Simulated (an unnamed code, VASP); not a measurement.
Two plane-wave programs on Sb

```xyz
6
Lattice="3.3881 0.0000 0.0000 0.0000 3.3881 0.0000 0.0000 0.0000 27.9786" Properties=species:S:1:pos:R:3 pbc="T T T"
Sb    0.8470    0.8470    8.1115
Sb    2.5410    2.5410   10.2461
Sb    0.8470    0.8470   12.7300
Sb    2.5410    2.5410   15.2486
Sb    0.8470    0.8470   17.7325
Sb    2.5410    2.5410   19.8671
```

Alike in both runs: functional PBE; k mesh 10 × 10 × 1; occupations fermi-dirac, width 0.05 eV; no spin polarisation.

The unnamed code relaxed the structure, and its values are those at the end. VASP's run is a single point on that final structure, the one shown.

|  | VASP | unnamed code |
| --- | --- | --- |
| version | VASP 6.6.1 | unnamed code |
| potentials or method | VASP PAW PBE potentials, release 64 (Sb) | PAW with the unnamed code's default frozen-core files, scalar-relativistic |
| plane-wave cutoff (eV) | 520 | 420 |
| valence electrons in the cell | 30 | 90 |

|  | VASP | unnamed code | unnamed code less VASP |
| --- | --- | --- | --- |
| rms of the force components (eV/Å) | 0.003 | 0.002 | -0.0012 |

The functional is the same, so the differences come from potentials, cutoffs and numerics. VASP's potentials hold 30 valence electrons a cell and the unnamed code's 90, so a difference there can come from the potentials and not from the codes. The unnamed code's warnings: stress scf threshold loose, xc potential rough in thin density.

Neither program's run includes spin-orbit coupling.

Time and hardware:

|  | unnamed code | VASP |
| --- | --- | --- |
| wall time | 80 s | not given |
| run on | 2 threads | 1 core |
| processor | Intel Xeon Platinum 8488C (Sapphire Rapids) | Intel Xeon 6975P-C (Granite Rapids) |
| launch command | `dft run input.yaml --threads 2 --pin off --max-ram 4096MiB --backend cpu --events-out ev --progress --plain --runs-dir out` | `mpirun -np 1 vasp_std > vasp.out` |

Each time is that of a single run on a host shared with other jobs, which can slow it. The unnamed code's time covers its whole relaxation, of 6 steps. The unnamed code was a development build.
